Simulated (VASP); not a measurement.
# Zn2C (I4/mmm) in VASP: single point with r2SCAN

Aim: the single point of Zn2C with r2SCAN.

Everything below comes from runs of VASP 6.6.1. Logs are shortened: lines on timing, memory, paths and dates and some standing lists are left out, and cuts for length are marked.

## (1) The cell of the first run

Symmetry: I4/mmm, No. 139, tetragonal system. Conventional cell: a = 3.646 Å, b = 3.646 Å, c = 4.898 Å, α = 90.00°, β = 90.00°, γ = 90.00°. Within 2.9 Å of C (site symmetry 4/mmm) lie 8 Zn at 2.20 Å. Within 2.9 Å of Zn (site symmetry -4m2) lie 4 C at 2.20 Å and 6 Zn at 2.45 to 2.58 Å.

## (2) Single point, r2SCAN (uniaxial x strain -5.0%)

POSCAR

```
Zn2C
1.0
    0.0000000000      2.5779490334      2.5779490334
    2.4490515817      0.0000000000      2.5779490334
    2.4490515817      2.5779490334      0.0000000000
C Zn
1 2
Direct
    0.0000000000      0.0000000000      0.0000000000
    0.2500000000      0.2500000000      0.2500000000
    0.7500000000      0.7500000000      0.7500000000
```

INCAR.step1

```
SYSTEM = Zn2C
ALGO = Normal
EDIFF = 1E-5
ENCUT = 660
GGA = PE
GGA_COMPAT = .False.
ISMEAR = -1
LASPH = .True.
LCHARG = .False.
LREAL = .False.
LWAVE = .True.
NBANDS = 21
NELM = 120
PREC = Accurate
SIGMA = 0.02
```

INCAR.step2

```
SYSTEM = Zn2C
ALGO = Normal
EDIFF = 1E-6
ENCUT = 660
GGA_COMPAT = .False.
ISIF = 2
ISMEAR = -1
ISTART = 1
LASPH = .True.
LCHARG = .False.
LMIXTAU = .True.
LREAL = .False.
LWAVE = .False.
METAGGA = R2SCAN
NBANDS = 21
NELM = 120
PREC = Accurate
SIGMA = 0.02
```

KPOINTS

```
k-points
0
Gamma
  8 8 8
  0 0 0
```

Potentials or basis: VASP PAW PBE potentials, release 64 (C, Zn).

On the command line:

```bash
$ cat potpaw_PBE.64/C/POTCAR potpaw_PBE.64/Zn/POTCAR > POTCAR
$ cp INCAR.step1 INCAR
$ mpirun -np 1 vasp_std > vasp.out
$ cp INCAR.step2 INCAR
$ mpirun -np 1 vasp_std > vasp.out
```

OUTCAR:

```text
SYSTEM = Zn2C
   EDIFF = 1E-6
   ENCUT = 660
   ISIF = 2
   ISMEAR = -1
   ISTART = 1
   LASPH = .True.
   LREAL = .False.
   METAGGA = R2SCAN
   NELM = 120
   PREC = Accurate

 ion  position               nearest neighbor table
   1  0.000  0.000  0.000-   3 2.20   3 2.20   2 2.20   3 2.20   2 2.20   2 2.20   3 2.20   2 2.20

   2  0.250  0.250  0.250-   1 2.20   1 2.20   1 2.20   1 2.20   3 2.45   3 2.45   3 2.58   3 2.58
                             3 2.58   3 2.58
   3  0.750  0.750  0.750-   1 2.20   1 2.20   1 2.20   1 2.20   2 2.45   2 2.45   2 2.58   2 2.58
                             2 2.58   2 2.58

  LATTYP: Found a body centered tetragonal cell.
 ALAT       =     3.6457704861
 C/A-ratio  =     1.3435028842

  Lattice vectors:

 A1 = (  -2.4490515817,   0.0000000000,  -2.5779490334)
 A2 = (  -2.4490515817,   0.0000000000,   2.5779490334)
 A3 = (   2.4490515817,   2.5779490334,   0.0000000000)

Analysis of symmetry for initial positions (statically):
=====================================================================
 Subroutine PRICEL returns:
 Original cell was already a primitive cell.

 Routine SETGRP: Setting up the symmetry group for a
 body centered tetragonal supercell.

 Subroutine GETGRP returns: Found 16 space group operations
 (whereof 16 operations were pure point group operations)
 out of a pool of 16 trial point group operations.

The static configuration has the point symmetry D_4h.

Analysis of symmetry for dynamics (positions and initial velocities):
=====================================================================
 Subroutine PRICEL returns:
 Original cell was already a primitive cell.

 Routine SETGRP: Setting up the symmetry group for a
 body centered tetragonal supercell.

 Subroutine GETGRP returns: Found 16 space group operations
 (whereof 16 operations were pure point group operations)
 out of a pool of 16 trial point group operations.

The dynamic configuration has the point symmetry D_4h.

 Subroutine INISYM returns: Found 16 space group operations
 (whereof 16 operations are pure point group operations),
 and found     1 'primitive' translations

----------------------------------------------------------------------------------------

                                     Primitive cell

  volume of cell :      32.5519

  direct lattice vectors                    reciprocal lattice vectors
     0.000000000  2.577949033  2.577949033    -0.204160665  0.193952632  0.193952632
     2.449051582  0.000000000  2.577949033     0.204160665 -0.193952632  0.193952632
     2.449051582  2.577949033  0.000000000     0.204160665  0.193952632 -0.193952632

  length of vectors
     3.645770486  3.555794548  3.555794548     0.341931022  0.341931022  0.341931022

  position of ions in fractional coordinates (direct lattice)
     0.000000000  0.000000000  0.000000000
     0.250000000  0.250000000  0.250000000
     0.750000000  0.750000000  0.750000000

  ion indices of the primitive-cell ions
   primitive index   ion index
                 1           1
                 2           2
                 3           3

----------------------------------------------------------------------------------------

 KPOINTS: k-points

Automatic generation of k-mesh.
 Grid dimensions read from file:
 generate k-points for:    8    8    8

 Generating k-lattice:

  Cartesian coordinates                     Fractional coordinates (reciprocal lattice)
    -0.025520083  0.024244079  0.024244079     0.125000000 -0.000000000 -0.000000000
     0.025520083 -0.024244079  0.024244079     0.000000000  0.125000000  0.000000000
     0.025520083  0.024244079 -0.024244079     0.000000000  0.000000000  0.125000000

  Length of vectors
     0.042741378  0.042741378  0.042741378

  Shift w.r.t. Gamma in fractional coordinates (k-lattice)
     0.000000000  0.000000000  0.000000000

 Subroutine IBZKPT returns following result:
 ===========================================

 Found     59 irreducible k-points:

 Following reciprocal coordinates:
            Coordinates               Weight
  0.000000  0.000000  0.000000      1.000000
  0.125000  0.000000  0.000000      8.000000
  0.250000  0.000000  0.000000      8.000000
  0.375000  0.000000  0.000000      8.000000
  0.500000  0.000000  0.000000      4.000000
  0.125000  0.125000  0.000000      4.000000
[... 16 lines left out ...]
  0.250000  0.125000  0.125000      4.000000
  0.375000  0.125000  0.125000      8.000000
 [... further k-points ...]
   k-points           NKPTS =     59   k-points in BZ     NKDIM =     59   number of bands    NBANDS=     21
   number of dos      NEDOS =    301   number of ions     NIONS =      3
   total plane-waves  NPLWV =  28800
   dimension x,y,z NGX =    32 NGY =   30 NGZ =   30
   dimension x,y,z NGXF=    64 NGYF=   60 NGZF=   60
   ions per type =               1   2
   NGX,Y,Z   is equivalent  to a cutoff of  14.59, 14.03, 14.03 a.u.
   NGXF,Y,Z  is equivalent  to a cutoff of  29.18, 28.05, 28.05 a.u.
 SYSTEM =  Zn2C
   PREC   = accura    normal or accurate (medium, high low for compatibility)
   ISTART =      1    job   : 0-new  1-cont  2-samecut
   ICHARG =      0    charge: 1-file 2-atom 10-const
   ISPIN  =      1    spin polarized calculation?
   LNONCOLLINEAR =      F non collinear calculations
   LSORBIT =      F    spin-orbit coupling
   LASPH  =      T    aspherical Exc in radial PAW
   ENCUT  =  660.0 eV  48.51 Ry    6.96 a.u.   7.64  7.45  7.45*2*pi/ulx,y,z
   NELM   =    120;   NELMIN=  2; NELMDL=  0     # of ELM steps
   EDIFF  = 0.1E-05   stopping-criterion for ELM
   LREAL  =      F    real-space projection
   EDIFFG = 0.1E-04   stopping-criterion for IOM
   NSW    =      0    number of steps for IOM
   IBRION =     -1    ionic relax: 0-MD 1-quasi-New 2-CG
   NFREE  =      0    steps in history (QN), initial steepest desc. (CG)
   ISIF   =      2    stress and relaxation
   ISYM   =      2    0-nonsym 1-usesym 2-fastsym
   POTIM  = 0.5000    time-step for ionic-motion
   TEBEG  =    0.0;   TEEND  =   0.0 temperature during run
   PSTRESS=    0.0 pullay stress
   NELECT =      28.0000    total number of electrons
   NUPDOWN=      -1.0000    fix difference up-down
   EMIN   =  10.00;   EMAX   =-10.00  energy-range for DOS
   EFERMI =   0.00;   METHOD = LEGACY
   ISMEAR =    -1;   SIGMA  =   0.02  broadening in eV -4-tet -1-fermi 0-gaus
   EFERMI_NEDOS =   21; number of points for ismear=-14 and -15
   IALGO  =     38    algorithm
   IMIX   =      4    mixing-type and parameters
     AMIX     =   0.40;   BMIX     =  1.00
     AMIX_MAG =   1.60;   BMIX_MAG =  1.00
  volume/ion in A,a.u.               =      10.85        73.22
  Fermi-wavevector in a.u.,A,eV,Ry     =   1.556928  2.942168 32.980878  2.424026
  Thomas-Fermi vector in A             =   2.660653
   LORBIT       =      0    0 simple, 1 ext, 2 COOP (PROOUT), +10 PAW based schemes
   METAGGA = R2SCAN    functional components
   LHFCALC =     F    Hartree Fock is set to
   AEXX    =    0.0000 exact exchange contribution
   IVDW    =     0    specifies the selected vdW correction
   LEPSILON=     F    determine dielectric tensor
   LRPA    =     F    only Hartree local field effects (RPA)
 non-spin polarized calculation
  energy-cutoff  :      660.00
  volume of cell :       32.55
 maximum number of plane-waves:      1271
   NGX = 15   NGY = 15   NGZ = 15

 number of electron      27.9999997 magnetization

 Free energy of the ion-electron system (eV)
  ---------------------------------------------------
  ext. energy  EPLUGINS =         0.00000000
  ---------------------------------------------------
  free energy    TOTEN  =       -25.74098783 eV

  energy without entropy =      -25.74097776  energy(sigma->0) =      -25.74098279

 E-fermi :   5.3201     XC(G=0): -13.3402

 val. band max:        5.2316869366   @ k =   0.0000   0.0000   0.0000
 cond. band min:       5.4085401665   @ k =   0.0000   0.0000   0.0000
 fundamental gap:      0.1768532300
 Fermi energy:         5.3201135866

 k-point     1 :       0.0000    0.0000    0.0000
  band No.  band energies     occupation
      1     -10.2066      2.00000
      2      -4.3545      2.00000
      3      -4.3545      2.00000
      4      -4.1455      2.00000
      5      -4.0974      2.00000
      6      -3.9196      2.00000
[... 13 lines left out ...]
     20      16.5051      0.00000
     21      16.5057      0.00000

 k-point     2 :       0.1250    0.0000    0.0000
  band No.  band energies     occupation
      1      -9.9903      2.00000
      2      -4.3458      2.00000
      3      -4.2905      2.00000
      4      -4.1313      2.00000
      5      -4.0067      2.00000
      6      -3.8629      2.00000
[... 13 lines left out ...]
     20      15.6661      0.00000
     21      16.8982      0.00000

 k-point     3 :       0.2500    0.0000    0.0000
  band No.  band energies     occupation
      1      -9.3942      2.00000
      2      -4.3166      2.00000
      3      -4.1175      2.00000
      4      -4.0238      2.00000
      5      -3.7856      2.00000
      6      -3.6960      2.00000
[... 13 lines left out ...]
     20      15.4086      0.00000
     21      16.0596      0.00000

 k-point     4 :       0.3750    0.0000    0.0000
  band No.  band energies     occupation
      1      -8.6378      2.00000
      2      -4.1957      2.00000
      3      -3.8936      2.00000
      4      -3.8220      2.00000
      5      -3.4932      2.00000
      6      -3.4422      2.00000
[... 13 lines left out ...]
     20      16.7769      0.00000
     21      16.9571      0.00000

 k-point     5 :       0.5000    0.0000    0.0000
  band No.  band energies     occupation
      1      -8.2453      2.00000
      2      -4.0322      2.00000
      3      -3.7641      2.00000
      4      -3.6775      2.00000
      5      -3.2675      2.00000
      6      -3.2272      2.00000
[... 13 lines left out ...]
     20      17.9922      0.00000
     21      18.3931      0.00000
[... 382 lines left out ...]
     20      20.6515      0.00000
     21      20.6582      0.00000

 k-point    22 :       0.0000    0.1250    0.1250
  band No.  band energies     occupation
      1      -9.9003      2.00000
      2      -4.2836      2.00000
      3      -4.2081      2.00000
      4      -4.2080      2.00000
      5      -3.9301      2.00000
      6      -3.8831      2.00000
[... 13 lines left out ...]
     20      17.5921      0.00000
     21      17.5927      0.00000

 k-point    23 :       0.2500    0.1250    0.1250
  band No.  band energies     occupation
      1      -9.6636      2.00000
      2      -4.4239      2.00000
      3      -4.2398      2.00000
      4      -3.9877      2.00000
      5      -3.9063      2.00000
      6      -3.7396      2.00000
[... 13 lines left out ...]
     20      15.3676      0.00000
     21      18.0192      0.00000

 k-point    24 :       0.3750    0.1250    0.1250
  band No.  band energies     occupation
      1      -9.0124      2.00000
      2      -4.3971      2.00000
      3      -4.0704      2.00000
      4      -3.8461      2.00000
      5      -3.6642      2.00000
      6      -3.5253      2.00000
[... 13 lines left out ...]
     20      16.0565      0.00000
     21      18.2036      0.00000

 [... further k-points ...]
[... 5 lines left out ...]
  --------------------------------------------------------------------------------------
  -------------------------------------------------------------------------------------
  Total        3.8314772      0.9289587      0.9289587     -0.0000000      0.0000000     -0.0000000
  in kB      188.5820028     45.7225438     45.7225438     -0.0000000      0.0000000     -0.0000000
  external PRESSURE =      93.3423635 kB  Pullay stress =       0.0000000 kB

 VOLUME and BASIS-vectors are now :
 -----------------------------------------------------------------------------
  energy-cutoff  :      660.00
  volume of cell :       32.55
      direct lattice vectors                 reciprocal lattice vectors
     0.000000000  2.577949033  2.577949033    -0.204160665  0.193952632  0.193952632
     2.449051582  0.000000000  2.577949033     0.204160665 -0.193952632  0.193952632
     2.449051582  2.577949033  0.000000000     0.204160665  0.193952632 -0.193952632

 POSITION                                       TOTAL-FORCE (eV/Angst)
 -----------------------------------------------------------------------------------
      0.00000      0.00000      0.00000        -0.000000     -0.000000      0.000000
      1.22453      1.28897      1.28897         0.000000      0.000000      0.000000
      3.67358      3.86692      3.86692        -0.000000     -0.000000     -0.000000
 -----------------------------------------------------------------------------------
    total drift:                               -0.000000     -0.000000      0.000000

  FREE ENERGIE OF THE ION-ELECTRON SYSTEM (eV)
  ---------------------------------------------------
  free  energy   TOTEN  =       -25.7409878263 eV

  energy  without entropy=      -25.7409777556  energy(sigma->0) =      -25.74098279
```

Wall time 5 min (1 thread of Intel Xeon 8481C, shared host); peak memory 0.2 GiB.

What came out:

```
Free energy            : -25.7410 eV
Pressure               : 9.3 GPa
Band gap on the k mesh : 0.18 eV
```

Caveat: the cell differs from its parent crystal (uniaxial x strain -5.0%); the stress differs along the axes, from 5 to 19 GPa; the structure was generated, so it needn't be the stable form of Zn2C; the PAW data sets were made with another functional, which shifts forces and pressure a little.
